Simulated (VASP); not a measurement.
The system is Ca2F.

```
CELL_PARAMETERS angstrom
1.86223 -3.22547 0.00000
-1.86223 1.07515 6.49374
-1.86223 -3.22547 0.00000
ATOMIC_POSITIONS crystal
Ca 0.53262 0.79893 0.73369
Ca 0.46738 0.20107 0.26631
F 0.00000 0.99990 0.00000
```

* Program: VASP 6.6.1
* Task: relaxation of cell and atoms
* Functional: PBEsol
* Potentials or basis: VASP PAW PBE potentials, release 64 (Ca_sv, F)
* Cutoff: 600 eV
* k mesh: 6 × 6 × 6
* Occupations: methfessel-paxton, width 0.2879 eV
* Spin: no spin polarisation

At the start: pressure 1.5 GPa; volume 26.00 Å³/atom.

Where does the relaxation end?

Over 11 steps the energy falls by 145.8 meV/atom and the volume is 24.71 Å³/atom (-5.0 %); space group R-3m (No. 166, to 0.1 Å) before and after.

Step by step:
```
step  energy change (eV)  largest force (eV/Å)  pressure (GPa)  volume (Å³)
   1              0.0000                1.1949            1.53        78.01
   2             -0.1366                0.9017           -0.09        80.84
   3             -0.2342                0.4967           -2.21        85.64
   4             -0.3482                0.3953           -1.57        81.08
   5             -0.4341                0.0128            0.31        73.28
   6             -0.4349                0.0450            0.06        74.05
   7             -0.4349                0.0289            0.13        73.83
   8             -0.4367                0.0096            0.06        74.00
   9             -0.4374                0.0115           -0.02        74.19
  10             -0.4374                0.0108           -0.01        74.18
  11             -0.4374                0.0031            0.01        74.14
```

Final structure:
```yaml
crystal:
  lattice:
    - [1.84592, -3.19722, -0.00005]
    - [-1.84600, 1.06578, 6.28084]
    - [-1.84591, -3.19721, 0.00000]
  atoms:
    - { symbol: Ca, position: [0.49767, 0.74653, 0.75116] }
    - { symbol: Ca, position: [0.50231, 0.25349, 0.24885] }
    - { symbol: F, position: [0.00002, 0.99988, 0.99999] }
```

Caveat: the PAW data sets were made with another functional, which shifts forces and pressure a little.

Time and hardware: a run of the PBEsol cell relaxation behind this (3 atoms in its input) took 11 min of wall time on one MPI rank of AMD EPYC (Zen 5). The command was `mpirun -np 1 vasp_std > vasp.out`. The host was shared, so the time is rough.
